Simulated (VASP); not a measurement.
# ZnSe (F-43m) in VASP: a series of runs

Runs on ZnSe. Level: LDA. Tasks: relaxation of cell and atoms.

Everything below comes from runs of VASP 6.6.1. Logs are shortened: lines on timing, memory, paths and dates and some standing lists are left out, and cuts for length are marked.

## 1. The cell of the first run

Symmetry: F-43m, No. 216, cubic system. Conventional cell: a = 5.385 Å, b = 5.385 Å, c = 5.385 Å, α = 90.00°, β = 90.00°, γ = 90.00°. Zn (site symmetry -43m) has 4 Se at 2.33 Å within 3.1 Å. Se (site symmetry -43m) has 4 Zn at 2.33 Å within 3.1 Å.

## 2. Relaxation of cell and atoms, LDA, target pressure 9 GPa, at which the enthalpy is minimised

Input file INCAR:

```
  PREC = Accurate
  ENCUT = 500
  EDIFF = 1E-7
  ISMEAR = 0
  SIGMA = 0.01
  LREAL = False
  LASPH = True
  NELM = 120
  ALGO = Normal
  ISIF = 3
  LWAVE = False
  LCHARG = False
  IBRION = 2
  NSW = 80
  EDIFFG = -0.001
  PSTRESS = 90.0
  GGA_COMPAT = False
  NELMIN = 4
```

Input file KPOINTS:

```
regular mesh
0
Gamma
  10 10 10
```

Input file POSCAR:

```
ZnSe
1.0
    0.0000000000      2.6925015405      2.6925015405
    2.6925015405      0.0000000000      2.6925015405
    2.6925015405      2.6925015405      0.0000000000
Zn Se
1 1
Direct
    0.0000000000      0.0000000000      0.0000000000
    0.7500000000      0.7500000000      0.7500000000
```

Potentials or basis: VASP PAW LDA potentials, release 64 (Zn, Se).

On the command line:

```bash
cat potpaw_LDA.64/Zn/POTCAR potpaw_LDA.64/Se/POTCAR > POTCAR
mpirun -np 1 vasp_std > vasp.out
```

OUTCAR:

```text
PREC = Accurate
   ENCUT = 500
   EDIFF = 1E-7
   ISMEAR = 0
   LREAL = False
   LASPH = True
   NELM = 120
   ISIF = 3
   IBRION = 2
   NSW = 80
   EDIFFG = -0.001
   PSTRESS = 90.0
   NELMIN = 4

 ion  position               nearest neighbor table
   1  0.000  0.000  0.000-   2 2.33   2 2.33   2 2.33   2 2.33
   2  0.750  0.750  0.750-   1 2.33   1 2.33   1 2.33   1 2.33

  LATTYP: Found a face centered cubic cell.
 ALAT       =     5.3850030810

  Lattice vectors:

 A1 = (   0.0000000000,   2.6925015405,   2.6925015405)
 A2 = (   2.6925015405,   0.0000000000,   2.6925015405)
 A3 = (   2.6925015405,   2.6925015405,   0.0000000000)

Analysis of symmetry for initial positions (statically):
=====================================================================
 Subroutine PRICEL returns:
 Original cell was already a primitive cell.

 Routine SETGRP: Setting up the symmetry group for a
 face centered cubic supercell.

 Subroutine GETGRP returns: Found 24 space group operations
 (whereof 24 operations were pure point group operations)
 out of a pool of 48 trial point group operations.

The static configuration has the point symmetry T_d .

Analysis of symmetry for dynamics (positions and initial velocities):
=====================================================================
 Subroutine PRICEL returns:
 Original cell was already a primitive cell.

 Routine SETGRP: Setting up the symmetry group for a
 face centered cubic supercell.

 Subroutine GETGRP returns: Found 24 space group operations
 (whereof 24 operations were pure point group operations)
 out of a pool of 48 trial point group operations.

The dynamic configuration has the point symmetry T_d .

 Subroutine INISYM returns: Found 24 space group operations
 (whereof 24 operations are pure point group operations),
 and found     1 'primitive' translations

----------------------------------------------------------------------------------------

                                     Primitive cell

  volume of cell :      39.0389

  direct lattice vectors                    reciprocal lattice vectors
     0.000000000  2.692501540  2.692501540    -0.185700915  0.185700915  0.185700915
     2.692501540  0.000000000  2.692501540     0.185700915 -0.185700915  0.185700915
     2.692501540  2.692501540  0.000000000     0.185700915  0.185700915 -0.185700915

  length of vectors
     3.807772195  3.807772195  3.807772195     0.321643420  0.321643420  0.321643420

  position of ions in fractional coordinates (direct lattice)
     0.000000000  0.000000000  0.000000000
     0.750000000  0.750000000  0.750000000

  ion indices of the primitive-cell ions
   primitive index   ion index
                 1           1
                 2           2

[... 88 lines left out ...]
   IALGO  =     38    algorithm
   IMIX   =      4    mixing-type and parameters
     AMIX     =   0.40;   BMIX     =  1.00
     AMIX_MAG =   1.60;   BMIX_MAG =  1.00
  volume/ion in A,a.u.               =      19.52       131.72
  Fermi-wavevector in a.u.,A,eV,Ry     =   1.264735  2.390004 21.763279  1.599556
  Thomas-Fermi vector in A             =   2.398025
   LORBIT       =      0    0 simple, 1 ext, 2 COOP (PROOUT), +10 PAW based schemes
   GGA     = CA    functional components
   LHFCALC =     F    Hartree Fock is set to
   AEXX    =    0.0000 exact exchange contribution
   IVDW    =     0    specifies the selected vdW correction
   LEPSILON=     F    determine dielectric tensor
   LRPA    =     F    only Hartree local field effects (RPA)
 conjugate gradient relaxation of ions
 non-spin polarized calculation
 Gauss-broadening in eV      SIGMA  =   0.01
  energy-cutoff  :      500.00
  volume of cell :       39.04
 maximum number of plane-waves:      1002
   NGX = 13   NGY = 13   NGZ = 13

--------------------------------------- Ionic step        1  -------------------------------------------

 number of electron      18.0000006 magnetization

 Free energy of the ion-electron system (eV)
  ---------------------------------------------------
  ext. energy  EPLUGINS =         0.00000000
  ---------------------------------------------------
  free energy    TOTEN  =        -7.25569082 eV

  energy without entropy =       -7.25569082  energy(sigma->0) =       -7.25569082

------------------------ aborting loop because EDIFF is reached ----------------------------------------

  FORCE on cell =-STRESS in cart. coord.  units (eV):
  Direction    XX          YY          ZZ          XY          YZ          ZX
  --------------------------------------------------------------------------------------
  -------------------------------------------------------------------------------------
  Total        2.3220121      2.3220121      2.3220121      0.0000000      0.0000000     -0.0000000
  in kB       95.2965507     95.2965507     95.2965507      0.0000000      0.0000000     -0.0000000
  external PRESSURE =       5.2965507 kB  Pullay stress =      90.0000000 kB
[... 215 lines left out ...]
--------------------------------------- Ionic step        7  -------------------------------------------

 number of electron      18.0000003 magnetization

 Free energy of the ion-electron system (eV)
  ---------------------------------------------------
  ext. energy  EPLUGINS =         0.00000000
  ---------------------------------------------------
  free energy    TOTEN  =        -7.26660670 eV

  energy without entropy =       -7.26660670  energy(sigma->0) =       -7.26660670

 E-fermi :   3.0068     XC(G=0): -10.3748

 val. band max:        2.9360985284   @ k =   0.0000   0.0000   0.0000
 cond. band min:       4.6437793019   @ k =   0.0000   0.0000   0.0000
 fundamental gap:      1.7076807735
 Fermi energy:         3.0067674047

 k-point     1 :       0.0000    0.0000    0.0000
  band No.  band energies     occupation
      1     -11.4266      2.00000
      2      -4.3999      2.00000
      3      -4.3999      2.00000
      4      -4.3999      2.00000
      5      -3.8939      2.00000
      6      -3.8939      2.00000
      7       2.9361      2.00000
      8       2.9361      2.00000
      9       2.9361      2.00000
     10       4.6438      0.00000
     11       8.5597      0.00000
     12       8.5597      0.00000
     13       8.5597      0.00000
[... 354 lines left out ...]
  band No.  band energies     occupation
      1     -10.3158      2.00000
      2      -4.4526      2.00000
      3      -4.1500      2.00000
      4      -4.1426      2.00000
      5      -3.8695      2.00000
      6      -3.8419      2.00000
      7      -1.6209      2.00000
      8       0.3859      2.00000
      9       0.6675      2.00000
     10       6.0935      0.00000
     11       7.0630      0.00000
     12      11.6060      0.00000
     13      12.5636      0.00000

 [... further k-points ...]
[... 5 lines left out ...]
  --------------------------------------------------------------------------------------
  -------------------------------------------------------------------------------------
  Total        2.2029688      2.2029688      2.2029688     -0.0000000     -0.0000000      0.0000000
  in kB       89.9759009     89.9759009     89.9759009     -0.0000000     -0.0000000      0.0000000
  external PRESSURE =      -0.0240991 kB  Pullay stress =      90.0000000 kB
[... 21 lines left out ...]
  energy  without entropy=       -7.2666067027  energy(sigma->0) =       -7.26660670

  enthalpy is  TOTEN    =        -5.0630478644 eV   P V=        2.2035588383

 reached required accuracy - stopping structural energy minimisation
```

OSZICAR:

```text
N       E                     dE             d eps       ncg     rms          rms(c)
DAV:   1     0.890529465184E+02    0.89053E+02   -0.90913E+03  1222   0.163E+03
DAV:   2    -0.172762597969E+01   -0.90781E+02   -0.86804E+02  1277   0.287E+02
DAV:   3    -0.753317945420E+01   -0.58056E+01   -0.57781E+01  1512   0.730E+01
DAV:   4    -0.759056544890E+01   -0.57386E-01   -0.57366E-01  1362   0.759E+00
[... 52 lines left out ...]
DAV:   1    -0.726661194662E+01   -0.36871E-03   -0.64006E-05  1467   0.193E-01    0.161E-02
DAV:   2    -0.726660744050E+01    0.45061E-05   -0.16644E-05  1452   0.132E-01    0.618E-03
DAV:   3    -0.726660687968E+01    0.56082E-06   -0.56423E-07  1300   0.105E-02    0.299E-03
DAV:   4    -0.726660671654E+01    0.16314E-06   -0.10463E-07   611   0.497E-03    0.104E-03
DAV:   5    -0.726660670271E+01    0.13834E-07   -0.26554E-08   611   0.265E-03
   7 F= -.50630479E+01 E0= -.50630479E+01  d E =-.301557E-06
```

CONTCAR:

```text
ZnSe
   1.00000000000000
     0.0000000000000000    2.6968341739158133    2.6968341739158133
     2.6968341739158133    0.0000000000000000    2.6968341739158133
     2.6968341739158133    2.6968341739158133    0.0000000000000000
  Zn              Se
     1     1
Direct
     0.0000000000000000    0.0000000000000000    0.0000000000000000
     0.7500000000000000    0.7500000000000000    0.7500000000000000

  0.00000000E+00  0.00000000E+00  0.00000000E+00
  0.00000000E+00  0.00000000E+00  0.00000000E+00
```

It took 82 s on 1 thread of Intel Xeon (Emerald Rapids), shared host; peak memory 0.16 GiB.

Results:

```
Free energy                                                : -7.2666 eV
Relaxed volume                                             : 19.61 Å³/atom
Relaxed cell                                               : a = 3.814 Å, b = 3.814 Å, c = 3.814 Å, α = 60.00°, β = 60.00°, γ = 60.00°
Space group after relaxing (to 0.1 Å)                      : F-43m (No. 216)
Energy change on relaxing (the run minimises the enthalpy) : -5.5 meV/atom
Ionic steps                                                : 7
Pressure after relaxing                                    : 9.0 GPa
Band gap on the k mesh                                     : 1.71 eV
```

The path:
```
step  energy change (eV)  largest force (eV/Å)  pressure (GPa)  volume (Å³)
   1              0.0000                0.0000            9.53        39.04
   2             -0.0206                0.0000            8.50        39.40
   3             -0.0109                0.0000            9.03        39.23
   4             -0.0115                0.0000            8.96        39.24
   5             -0.0112                0.0000            8.98        39.23
   6             -0.0106                0.0000            9.02        39.22
   7             -0.0109                0.0000            9.00        39.23
```

Final structure:
```xyz
2
Lattice="0.0000 2.6968 2.6968 2.6968 0.0000 2.6968 2.6968 2.6968 0.0000" Properties=species:S:1:pos:R:3 pbc="T T T"
Zn    0.0000    0.0000    0.0000
Se    4.0453    4.0453    4.0453
```

Levels at points of the mesh, in eV from the valence-band top:
```
           k point  band 5  band 6  band 7  band 8  band 9  band 10  band 11  band 12  band 13
(0.00, 0.00, 0.00)   -6.83   -6.83    0.00    0.00    0.00     1.71     5.62     5.62     5.62
(0.50, 0.00, 0.00)   -6.80   -6.62   -6.33   -1.12   -1.12     2.63     6.23     6.23     8.66
(0.50, 0.50, 0.00)   -6.76   -6.59   -5.51   -2.79   -2.79     2.44     3.25    11.72    12.15
```

Caveat: the cell is relaxed towards a set pressure, so the run minimises the enthalpy, not the energy.

[end of part 1 of 2]
